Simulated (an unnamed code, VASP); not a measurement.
**La2MgTiO6 in VASP and in the unnamed code**

POSCAR

```
La2MgTiO6
1.0
    5.5467000000      0.0000000000      0.0000000000
    0.0000000000      5.5616000000      0.0000000000
   -5.5410879536      0.0000000000      7.8425979921
La Mg Ti O
4 2 2 12
Direct
    0.7437969994      0.0338515640      0.7506546666
    0.2562030006      0.5338515640      0.7493453334
    0.2562030006      0.9661484360      0.2493453334
    0.7437969994      0.4661484360      0.2506546666
    0.0000000000      0.0000000000      0.5000000000
    0.0000000000      0.5000000000      0.0000000000
    0.5000000000      0.5000000000      0.5000000000
    0.5000000000      0.0000000000      0.0000000000
    0.2623268829      0.2930117001      0.5415770734
    0.7376731171      0.7930117001      0.9584229266
    0.7376731171      0.7069882999      0.4584229266
    0.2623268829      0.2069882999      0.0415770734
    0.3369752065      0.7814493686      0.5432090067
    0.6630247935      0.2814493686      0.9567909933
    0.6630247935      0.2185506314      0.4567909933
    0.3369752065      0.7185506314      0.0432090067
    0.8234489667      0.4821582463      0.7434327993
    0.1765510333      0.9821582463      0.7565672007
    0.1765510333      0.5178417537      0.2565672007
    0.8234489667      0.0178417537      0.2434327993
```

File INCAR.step1:

```
SYSTEM = La2MgTiO6
PREC = Accurate
ENCUT = 520
ISMEAR = -1
SIGMA = 0.02
LREAL = Auto
LASPH = .True.
NELM = 100
NBANDS = 88
GGA = PE
ALGO = Normal
EDIFF = 1E-4
LWAVE = .True.
LCHARG = .False.
```

File INCAR.step2:

```
SYSTEM = La2MgTiO6
PREC = Accurate
ENCUT = 520
EDIFF = 1E-8
ISMEAR = -1
SIGMA = 0.02
LREAL = Auto
LASPH = .True.
NELM = 100
ALGO = Normal
ISIF = 2
LWAVE = .False.
LCHARG = .False.
METAGGA = R2SCAN
LMIXTAU = .True.
LEFG = .True.
NBANDS = 88
ISTART = 1
```

The input KPOINTS:

```
regular mesh
0
Gamma
  5 4 3
  0 0 0
```

Input for the unnamed code:

```yaml
crystal:
  lattice:
    - [5.5467, 0.0, 0.0]
    - [0.0, 5.5616, 0.0]
    - [-5.5410879536, 0.0, 7.8425979921]
  atoms:
    - { symbol: La, position: [0.7437969994, 0.033851564, 0.7506546666] }
    - { symbol: La, position: [0.2562030006, 0.533851564, 0.7493453334] }
    - { symbol: La, position: [0.2562030006, 0.966148436, 0.2493453334] }
    - { symbol: La, position: [0.7437969994, 0.466148436, 0.2506546666] }
    - { symbol: Mg, position: [0.0, 0.0, 0.5] }
    - { symbol: Mg, position: [0.0, 0.5, 0.0] }
    - { symbol: Ti, position: [0.5, 0.5, 0.5] }
    - { symbol: Ti, position: [0.5, 0.0, 0.0] }
    - { symbol: O, position: [0.2623268829, 0.2930117001, 0.5415770734] }
    - { symbol: O, position: [0.7376731171, 0.7930117001, 0.9584229266] }
    - { symbol: O, position: [0.7376731171, 0.7069882999, 0.4584229266] }
    - { symbol: O, position: [0.2623268829, 0.2069882999, 0.0415770734] }
    - { symbol: O, position: [0.3369752065, 0.7814493686, 0.5432090067] }
    - { symbol: O, position: [0.6630247935, 0.2814493686, 0.9567909933] }
    - { symbol: O, position: [0.6630247935, 0.2185506314, 0.4567909933] }
    - { symbol: O, position: [0.3369752065, 0.7185506314, 0.0432090067] }
    - { symbol: O, position: [0.8234489667, 0.4821582463, 0.7434327993] }
    - { symbol: O, position: [0.1765510333, 0.9821582463, 0.7565672007] }
    - { symbol: O, position: [0.1765510333, 0.5178417537, 0.2565672007] }
    - { symbol: O, position: [0.8234489667, 0.0178417537, 0.2434327993] }
kpoints:
  mp_grid: { grid: [5, 4, 3] }
scf:
  occupations: { method: fermi_dirac, width: 0.02 }
hamiltonian:
  xc: r2scan
  pseudopotentials: { kind: paw }
output:
  forces: true
  stress: true
  populations: true
  efg:
    quadrupole_moments_barn: { La: 0.206, Mg: 0.1994, Ti: 0.247, O: -0.02558 }
    contact_densities: true
```

Alike in both runs: task electric field gradients; functional r2SCAN; k mesh 5 × 4 × 3; occupations fermi-dirac, width 0.02 eV; no spin polarisation.

```csv
,VASP,unnamed code
version,VASP 6.6.1,unnamed code
potentials or method,"VASP PAW PBE potentials, release 64 (La, Mg, Ti_sv, O)","plane-wave PAW, scalar-relativistic"
plane-wave cutoff (eV),520,500
valence electrons in the cell,144,160
```

```csv
,VASP,unnamed code,unnamed code less VASP
gap on the k mesh at the Fermi level (eV),3.70,3.66,-0.033
pressure (GPa),1.8,1.9,+0.15
"traceless stress, the component that is largest in VASP (GPa)",0.40,0.38,-0.013
rms of the force components (eV/Å),0.038,0.062,+0.0246
size of Vzz on the site where it differs most (V/Å²),116.3,117.9,+1.56
```

VASP's potentials were made for PBE, not for r2SCAN. Atom by atom the forces differ by 0.042 eV/Å (rms over components). The functional is the same, so the differences come from potentials, cutoffs and numerics. VASP's potentials hold 144 valence electrons a cell and the unnamed code's 160, so a difference there can come from the potentials and not from the codes.

Neither program's run includes spin-orbit coupling.

Time and hardware:

- unnamed code: 77 s of wall time on 1 thread of an Intel Xeon Platinum 8488C (Sapphire Rapids), started by `dft run input.yaml --threads 1 --pin off --max-ram 3072MiB --backend cpu --events-out ev --progress --plain --runs-dir out`.

Each run was timed once on a host shared with other jobs, which can slow it. A run may also have computed things that aren't shown. The unnamed code was a development build. These times show the scale of the cost.
